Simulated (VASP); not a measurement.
La2O3: single point with PBE

La2O3:

```
La O
1.0
     3.94041    0.00000    0.00000
    -1.97020    3.41249    0.00000
     0.00000    0.00000    6.18753
La O
2 3
Direct
  0.66667 0.33333 0.75263
  0.33333 0.66667 0.24737
  0.66667 0.33333 0.35470
  0.33333 0.66667 0.64530
  0.00000 0.00000 0.00000
```

```json
{
 "Program": "VASP 6.6.1",
 "Task": "single point",
 "Functional": "PBE",
 "Potentials or basis": "VASP PAW PBE potentials, release 64 (La, O)",
 "Cutoff": "600 eV",
 "k mesh": "12 × 12 × 4",
 "Occupations": "gaussian, width 0.01 eV",
 "Spin": "no spin polarisation",
 "Dipole correction": "no",
 "Further INCAR settings": "ALGO = Normal; EDIFF = 1e-06; NBANDS = 28"
}
```

```json
{
 "Pressure": "-0.4 GPa",
 "Largest force": "0.015 eV/Å",
 "Band gap on the k mesh": "3.85 eV (least direct gap 3.98 eV)"
}
```

Forces in eV/Å, atoms in the order of the input:
```
La   0.000  0.000 -0.015
La   0.000  0.000  0.015
O    0.000  0.000 -0.005
O    0.000  0.000  0.005
O    0.000  0.000  0.000
```

Levels at points of the mesh, in eV from the valence-band top:
```tsv
k point	band 18	band 19	band 20	band 21	band 22	band 23
(0.00, 0.00, 0.00)	-0.34	-0.34	-0.08	4.26	4.62	4.62
(0.50, 0.00, 0.00)	-0.64	-0.40	-0.28	3.85	4.68	5.10
(0.00, 0.00, 0.50)	-0.74	-0.26	-0.26	4.65	4.73	4.73
(0.50, 0.00, 0.50)	-0.67	-0.35	0.00	4.37	4.59	5.01
```

Wall time 5 min on 1 thread of Oxide Virtual Turin-like Processor, on a shared host, peak memory 0.32 GiB.

Caveat: spin-orbit coupling is left out, which moves the levels of the heavy elements. A k mesh can miss the band edges.
